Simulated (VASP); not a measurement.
Crystal: CsI.

```
Cs I
1.0
     0.00000    3.89321    3.89321
     3.89321    0.00000    3.89321
     3.89321    3.89321    0.00000
Cs I
1 1
Cartesian
  0.0000 0.0000 0.0000
  3.8932 3.8932 3.8932
```

Base run:

* Program: VASP 6.6.1
* Functional: r2SCAN
* Potentials or basis: VASP PAW PBE potentials, release 64 (Cs_sv, I)
* Cutoff: 550 eV
* k mesh: 4 × 4 × 4
* Occupations: gaussian, width 0.01 eV
* Spin: no spin polarisation

Its results: band gap on the k mesh 4.46 eV; pressure 0.0 GPa.

Question: The run is repeated on the same cell with these changes: functional from r2SCAN to LDA; potentials or basis from VASP PAW PBE potentials, release 64 (Cs_sv, I) to VASP PAW LDA potentials, release 64 (Cs_sv, I); cutoff from 550 eV to 500 eV. What comes out?

Answer: Band gap on the k mesh 3.56 eV; pressure -1.2 GPa.

Caveats: the structure was generated, so it needn't be the stable form of CsI; spin-orbit coupling is left out, which moves the levels of the heavy elements; the PAW data sets were made with another functional, which shifts forces and pressure a little (at least some runs).

A k mesh can miss the band edges.

Wall times with 2 atoms in the input: LDA single point, 11 s; r2SCAN single point, 67 s. They ran on one MPI rank of AMD EPYC 7R13 (Zen 3). Launch command: `mpirun -np 1 vasp_std > vasp.out`. This isn't a like-for-like benchmark. The hosts were shared with other jobs.
